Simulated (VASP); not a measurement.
# Tb (Im-3m) in VASP: single point with PBEsol+D3(BJ)

Aim: the single point of Tb with PBEsol+D3(BJ).

Program: VASP 6.6.1. These are calculated values, not measurements. Logs are shortened: lines on timing, memory, paths and dates and some standing lists are left out, and cuts for length are marked.

## (1) The cell of the first run

The structure is cubic, space group Im-3m (No. 229). Conventional cell: a = 4.020 Å, b = 4.020 Å, c = 4.020 Å, α = 90.00°, β = 90.00°, γ = 90.00°. Tb (site symmetry m-3m) has 14 Tb at 3.48 to 4.02 Å within 4.6 Å.

This isn't the form of Tb at room conditions, which is hcp.

## (2) Single point, PBEsol+D3(BJ), collinear spin, ferromagnetic start

INCAR

```
SYSTEM = Tb
  PREC = Accurate
  ENCUT = 600
  EDIFF = 1E-6
  ISMEAR = -1
  SIGMA = 0.1
  LREAL = .False.
  LASPH = .True.
  NELM = 200
  ALGO = Normal
  ISIF = 2
  LWAVE = .False.
  LCHARG = .False.
  ISPIN = 2
  MAGMOM = 6
  LORBIT = 11
  LMAXMIX = 6
  GGA = PS
  IVDW = 12
  NBANDS = 20
  GGA_COMPAT = .False.
```

KPOINTS

```
Automatic mesh
0
Gamma
  8 8 8
  0 0 0
```

POSCAR

```
Tb
1.0
   -2.0100000000      2.0100000000      2.0100000000
    2.0100000000     -2.0100000000      2.0100000000
    2.0100000000      2.0100000000     -2.0100000000
Tb
1
Direct
    0.0000000000      0.0000000000      0.0000000000
```

Potentials or basis: VASP PAW PBE potentials, release 64 (Tb).

The run is started by

```bash
> cat potpaw_PBE.64/Tb/POTCAR > POTCAR
> mpirun -np 1 vasp_std > vasp.out
```

OUTCAR:

```text
SYSTEM = Tb
   PREC = Accurate
   ENCUT = 600
   EDIFF = 1E-6
   ISMEAR = -1
   LREAL = .False.
   LASPH = .True.
   NELM = 200
   ISIF = 2
   ISPIN = 2
   LORBIT = 11
   GGA = PS
   IVDW = 12
 IVDW          = 12

 ion  position               nearest neighbor table
   1  0.000  0.000  0.000-

  LATTYP: Found a body centered cubic cell.
 ALAT       =     4.0200000000

  Lattice vectors:

 A1 = (  -2.0100000000,   2.0100000000,   2.0100000000)
 A2 = (   2.0100000000,  -2.0100000000,   2.0100000000)
 A3 = (   2.0100000000,   2.0100000000,  -2.0100000000)

Analysis of symmetry for initial positions (statically):
=====================================================================
 Subroutine PRICEL returns:
 Original cell was already a primitive cell.

 Routine SETGRP: Setting up the symmetry group for a
 body centered cubic supercell.

 Subroutine GETGRP returns: Found 48 space group operations
 (whereof 48 operations were pure point group operations)
 out of a pool of 48 trial point group operations.

The static configuration has the point symmetry O_h .

Analysis of symmetry for dynamics (positions and initial velocities):
=====================================================================
 Subroutine PRICEL returns:
 Original cell was already a primitive cell.

 Routine SETGRP: Setting up the symmetry group for a
 body centered cubic supercell.

 Subroutine GETGRP returns: Found 48 space group operations
 (whereof 48 operations were pure point group operations)
 out of a pool of 48 trial point group operations.

The dynamic configuration has the point symmetry O_h .

Analysis of structural, dynamic, and magnetic symmetry:
=====================================================================
 Subroutine PRICEL returns:
 Original cell was already a primitive cell.

 Routine SETGRP: Setting up the symmetry group for a
 body centered cubic supercell.

 Subroutine GETGRP returns: Found 48 space group operations
 (whereof 48 operations were pure point group operations)
 out of a pool of 48 trial point group operations.

The overall configuration has the point symmetry O_h .

 Subroutine INISYM returns: Found 48 space group operations
 (whereof 48 operations are pure point group operations),
 and found     1 'primitive' translations

----------------------------------------------------------------------------------------

                                     Primitive cell

  volume of cell :      32.4824

  direct lattice vectors                    reciprocal lattice vectors
    -2.010000000  2.010000000  2.010000000     0.000000000  0.248756219  0.248756219
     2.010000000 -2.010000000  2.010000000     0.248756219  0.000000000  0.248756219
     2.010000000  2.010000000 -2.010000000     0.248756219  0.248756219  0.000000000

  length of vectors
     3.481422123  3.481422123  3.481422123     0.351794419  0.351794419  0.351794419

  position of ions in fractional coordinates (direct lattice)
     0.000000000  0.000000000  0.000000000

  ion indices of the primitive-cell ions
   primitive index   ion index
                 1           1

----------------------------------------------------------------------------------------

 KPOINTS: Automatic mesh

Automatic generation of k-mesh.
 Grid dimensions read from file:
 generate k-points for:    8    8    8

 Generating k-lattice:

  Cartesian coordinates                     Fractional coordinates (reciprocal lattice)
     0.000000000  0.031094527  0.031094527     0.125000000  0.000000000  0.000000000
     0.031094527  0.000000000  0.031094527     0.000000000  0.125000000  0.000000000
     0.031094527  0.031094527  0.000000000     0.000000000  0.000000000  0.125000000

  Length of vectors
     0.043974302  0.043974302  0.043974302

  Shift w.r.t. Gamma in fractional coordinates (k-lattice)
     0.000000000  0.000000000  0.000000000

 Subroutine IBZKPT returns following result:
 ===========================================

 Found     29 irreducible k-points:

 Following reciprocal coordinates:
            Coordinates               Weight
  0.000000  0.000000  0.000000      1.000000
  0.125000  0.000000  0.000000     12.000000
  0.250000  0.000000  0.000000     12.000000
  0.375000  0.000000  0.000000     12.000000
  0.500000  0.000000  0.000000      6.000000
  0.125000  0.125000  0.000000     24.000000
[... 16 lines left out ...]
 -0.250000  0.250000  0.250000      6.000000
 -0.375000  0.375000  0.250000     24.000000
 [... further k-points ...]
   k-points           NKPTS =     29   k-points in BZ     NKDIM =     29   number of bands    NBANDS=     20
   number of dos      NEDOS =    301   number of ions     NIONS =      1
   total plane-waves  NPLWV =  21952
   dimension x,y,z NGX =    28 NGY =   28 NGZ =   28
   dimension x,y,z NGXF=    56 NGYF=   56 NGZF=   56
   ions per type =               1
   NGX,Y,Z   is equivalent  to a cutoff of  13.37, 13.37, 13.37 a.u.
   NGXF,Y,Z  is equivalent  to a cutoff of  26.74, 26.74, 26.74 a.u.
 SYSTEM =  Tb
   PREC   = accura    normal or accurate (medium, high low for compatibility)
   ISTART =      0    job   : 0-new  1-cont  2-samecut
   ICHARG =      2    charge: 1-file 2-atom 10-const
   ISPIN  =      2    spin polarized calculation?
   LNONCOLLINEAR =      F non collinear calculations
   LSORBIT =      F    spin-orbit coupling
   LASPH  =      T    aspherical Exc in radial PAW
   ENCUT  =  600.0 eV  44.10 Ry    6.64 a.u.   6.95  6.95  6.95*2*pi/ulx,y,z
   NELM   =    200;   NELMIN=  2; NELMDL= -5     # of ELM steps
   EDIFF  = 0.1E-05   stopping-criterion for ELM
   LREAL  =      F    real-space projection
   EDIFFG = 0.1E-04   stopping-criterion for IOM
   NSW    =      0    number of steps for IOM
   IBRION =     -1    ionic relax: 0-MD 1-quasi-New 2-CG
   NFREE  =      0    steps in history (QN), initial steepest desc. (CG)
   ISIF   =      2    stress and relaxation
   ISYM   =      2    0-nonsym 1-usesym 2-fastsym
   POTIM  = 0.5000    time-step for ionic-motion
   TEBEG  =    0.0;   TEEND  =   0.0 temperature during run
   PSTRESS=    0.0 pullay stress
   NELECT =      19.0000    total number of electrons
   NUPDOWN=      -1.0000    fix difference up-down
   EMIN   =  10.00;   EMAX   =-10.00  energy-range for DOS
   EFERMI =   0.00;   METHOD = LEGACY
   ISMEAR =    -1;   SIGMA  =   0.10  broadening in eV -4-tet -1-fermi 0-gaus
   EFERMI_NEDOS =   21; number of points for ismear=-14 and -15
   IALGO  =     38    algorithm
   IMIX   =      4    mixing-type and parameters
     AMIX     =   0.40;   BMIX     =  1.00
     AMIX_MAG =   1.60;   BMIX_MAG =  1.00
  volume/ion in A,a.u.               =      32.48       219.20
  Fermi-wavevector in a.u.,A,eV,Ry     =   1.369126  2.587272 25.504190  1.874505
  Thomas-Fermi vector in A             =   2.495029
   LORBIT       =     11    0 simple, 1 ext, 2 COOP (PROOUT), +10 PAW based schemes
   GGA     = PS    functional components
   LHFCALC =     F    Hartree Fock is set to
   AEXX    =    0.0000 exact exchange contribution
   IVDW    =    12    specifies the selected vdW correction
   LEPSILON=     F    determine dielectric tensor
   LRPA    =     F    only Hartree local field effects (RPA)
 spin polarized calculation
  energy-cutoff  :      600.00
  volume of cell :       32.48
 maximum number of plane-waves:      1094
   NGX = 13   NGY = 13   NGZ = 13

 number of electron      18.9999996 magnetization       5.9940975

 Free energy of the ion-electron system (eV)
  ---------------------------------------------------
  ext. energy  EPLUGINS =         0.00000000
  ---------------------------------------------------
  free energy    TOTEN  =        -9.87004217 eV

  energy without entropy =       -9.63226668  energy(sigma->0) =       -9.75115443

 E-fermi :   2.7700     XC(G=0): -10.1746

 val. band max:        2.7646524595   @ k =   0.3750   0.1250   0.1250
 cond. band min:       2.7715559174   @ k =  -0.2500   0.2500   0.1250
 fundamental gap:      0.0069034579
 Fermi energy:         2.7699996698

 spin component 1

 k-point     1 :       0.0000    0.0000    0.0000
  band No.  band energies     occupation
      1     -43.4066      1.00000
      2     -19.6789      1.00000
      3     -19.6789      1.00000
      4     -19.6789      1.00000
      5      -2.2906      1.00000
      6      -1.3411      1.00000
[... 12 lines left out ...]
     19      13.5474      0.00000
     20      13.5474      0.00000

 k-point     2 :       0.1250    0.0000    0.0000
  band No.  band energies     occupation
      1     -43.3974      1.00000
      2     -19.7863      1.00000
      3     -19.7123      1.00000
      4     -19.6794      1.00000
      5      -1.8493      1.00000
      6      -1.3541      1.00000
[... 498 lines left out ...]
 k-point    24 :      -0.3750    0.3750    0.2500
  band No.  band energies     occupation
      1     -43.3284      1.00000
      2     -20.1921      1.00000
      3     -19.9982      1.00000
      4     -19.9345      1.00000
      5      -1.4336      1.00000
      6      -1.4265      1.00000
[... 12 lines left out ...]
     19      14.2713      0.00000
     20      15.0290      0.00000

 [... further k-points ...]

 spin component 2

 k-point     1 :       0.0000    0.0000    0.0000
  band No.  band energies     occupation
      1     -40.8427      1.00000
      2     -17.7642      1.00000
      3     -17.7642      1.00000
      4     -17.7642      1.00000
      5      -1.8418      1.00000
      6       2.6999      0.66833
[... 12 lines left out ...]
     19      13.9913      0.00000
     20      13.9913      0.00000

 k-point     2 :       0.1250    0.0000    0.0000
  band No.  band energies     occupation
      1     -40.8315      1.00000
      2     -17.8939      1.00000
      3     -17.8033      1.00000
      4     -17.7652      1.00000
      5      -1.3820      1.00000
      6       2.6864      0.69764
[... 498 lines left out ...]
 k-point    24 :      -0.3750    0.3750    0.2500
  band No.  band energies     occupation
      1     -40.7473      1.00000
      2     -18.3741      1.00000
      3     -18.1384      1.00000
      4     -18.0660      1.00000
      5       1.8900      0.99985
      6       2.3255      0.98840
[... 12 lines left out ...]
     19      15.1849      0.00000
     20      15.7999      0.00000

 [... further k-points ...]

------------------------ aborting loop because EDIFF is reached ----------------------------------------

 Edisp (eV)   -0.41438

 E8    (eV) :    -0.3181

  FORCE on cell =-STRESS in cart. coord.  units (eV):
  Direction    XX          YY          ZZ          XY          YZ          ZX
  --------------------------------------------------------------------------------------
  -------------------------------------------------------------------------------------
  Total      -0.82167    -0.82167    -0.82167    -0.00000     0.00000    -0.00000
  in kB     -40.52841   -40.52841   -40.52841    -0.00000     0.00000    -0.00000
  external pressure =      -40.53 kB  Pullay stress =        0.00 kB

 VOLUME and BASIS-vectors are now :
 -----------------------------------------------------------------------------
  energy-cutoff  :      600.00
  volume of cell :       32.48
      direct lattice vectors                 reciprocal lattice vectors
    -2.010000000  2.010000000  2.010000000     0.000000000  0.248756219  0.248756219
     2.010000000 -2.010000000  2.010000000     0.248756219  0.000000000  0.248756219
     2.010000000  2.010000000 -2.010000000     0.248756219  0.248756219  0.000000000

 POSITION                                       TOTAL-FORCE (eV/Angst)
 -----------------------------------------------------------------------------------
      0.00000      0.00000      0.00000         0.000000      0.000000     -0.000000
 -----------------------------------------------------------------------------------
    total drift:                               -0.000000     -0.000000     -0.000000

  FREE ENERGIE OF THE ION-ELECTRON SYSTEM (eV)
  ---------------------------------------------------
  free  energy   TOTEN  =       -10.2844241576 eV

  energy  without entropy=      -10.0466486618  energy(sigma->0) =      -10.16553641

 total charge

# of ion       s       p       d       f       tot
--------------------------------------------------
    1        2.084   5.586   0.498   8.127  16.295

 magnetization (x)

# of ion       s       p       d       f       tot
--------------------------------------------------
    1        0.001  -0.041   0.102   5.668   5.730
```

Wall time 2.4 min (1 thread of Intel Xeon 8481C, shared host); peak memory 0.21 GiB.

What came out:

```
Free energy                                           : -10.2844 eV
Pressure                                              : -4.1 GPa
Net moment                                            : 5.99 μB per cell
Site moments                                          : Tb +5.73 μB
Valence electrons inside the program's atomic spheres : Tb 16.30
Dispersion energy per atom                            : -0.414 eV
```

Caveat: the magnetic or orbital state may not be the lowest; three body term missing; the cell stands under tension; the PAW data sets were made with another functional, which shifts forces and pressure a little; spin-orbit coupling is left out, which moves the levels of the heavy elements; semilocal functionals describe open f shells poorly, which spoils levels, moments and volumes. The state reached can hang on the start; a lower one may exist.
